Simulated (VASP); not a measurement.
Write the native input for VASP 6.6.1 that does the following.

```
Task                   : single point
Functional             : PBE
Potentials or basis    : VASP PAW PBE potentials, release 64 (Mg_sv, B)
Cutoff                 : 840 eV
k mesh                 : 12 × 12 × 10
Occupations            : gaussian, width 0.1 eV
Spin                   : no spin polarisation
Dipole correction      : no
Further INCAR settings : ALGO = Normal; EDIFF = 1e-06; NBANDS = 18
```

The structure of MgB3 lies in POSCAR:

```
MgB3
1.0
    3.6758115390      0.0000000000      0.0000000000
   -1.8379057695      3.1833461723      0.0000000000
    0.0000000000      0.0000000000      4.7298420823
Mg B
1 3
Direct
    0.0000000000      0.0000000000      0.0000000000
    0.0000000000      0.0000000000      0.5000000000
    0.3333333333      0.6666666667      0.0000000000
    0.6666666667      0.3333333333      0.0000000000
```

One way to write it, as run:

INCAR

```
PREC = Accurate ; ENCUT = 840
EDIFF = 1E-6 ; ISMEAR = 0
SIGMA = 0.1 ; LREAL = F
LASPH = T ; NELM = 120
ALGO = Normal ; ISIF = 2
LWAVE = F ; LCHARG = F
GGA = PE ; NBANDS = 18
GGA_COMPAT = F
```

KPOINTS

```
Automatic mesh
0
Gamma
  12 12 10
```

Potentials or basis: VASP PAW PBE potentials, release 64 (Mg_sv, B).

The run is started by

```console
$ cat potpaw_PBE.64/Mg_sv/POTCAR potpaw_PBE.64/B/POTCAR > POTCAR
$ mpirun -np 1 vasp_std > vasp.out
```

It gave:

```yaml
Pressure: 0.0 GPa
Band_gap_on_the_k_mesh: zero (an odd number of electrons rules out a gap without spin polarisation)
```

Caveat: an odd number of electrons without spin polarisation forces a metal; a magnetic or distorted state may lie lower.

Run time: 3.1 min on 1 thread of AMD EPYC 7R43 64-Core Processor (Zen 3), with other jobs on the host, peak memory 0.32 GiB.
